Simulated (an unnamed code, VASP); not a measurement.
ZnO: VASP beside the unnamed code

```
CELL_PARAMETERS angstrom
3.47451 0.00000 0.00000
-1.73726 3.00902 0.00000
0.00000 0.00000 5.68358
ATOMIC_POSITIONS crystal
Zn 0.33333 0.66667 0.00000
Zn 0.66667 0.33333 0.50000
O 0.33333 0.66667 0.38500
O 0.66667 0.33333 0.88500
```

Alike in both runs: task single point; functional PBE; k mesh 12 × 12 × 6; occupations gaussian, width 0.02 eV; no spin polarisation.

|  | VASP | unnamed code |
| --- | --- | --- |
| version | VASP 6.6.1 | unnamed code |
| potentials or method | VASP PAW PBE potentials, release 64 (Zn, O) | scalar-relativistic, plane waves, PAW |
| plane-wave cutoff (eV) | 520 | 420 |
| valence electrons in the cell | 36 | 36 |

The unnamed code gave:

| Property | Result |
| --- | --- |
| gap on the k mesh at the Fermi level (eV) | 0.45 |
| least direct gap on the mesh (eV) | 0.45 |
| pressure (GPa) | -15.8 |
| traceless stress, the component that is largest in VASP (GPa) | -0.52 |
| rms of the force components (eV/Å) | 0.029 |

Question: Which values does VASP return?

Answer: gap on the k mesh at the Fermi level (eV): 0.44; least direct gap on the mesh (eV): 0.44; pressure (GPa): -15.4; traceless stress, the component that is largest in VASP (GPa): -0.63; rms of the force components (eV/Å): 0.034.

Atom by atom the forces differ by 0.006 eV/Å (rms over components).

Time and hardware:

|  | VASP | unnamed code |
| --- | --- | --- |
| wall time | not given | 15 s |
| run on | 1 core | 1 thread |
| processor | AMD EPYC 7R43 (Zen 3) | not recorded |
| launch command | `mpirun -np 1 vasp_std > vasp.out` | `dft run input.yaml --threads 1 --pin off --max-ram 1331MiB --backend cpu --events-out ev --progress --plain --runs-dir out` |

Each run was timed once on a host shared with other jobs, which can slow it. A time includes anything else that the run computed. The unnamed code was a development build. These times show the scale of the cost.
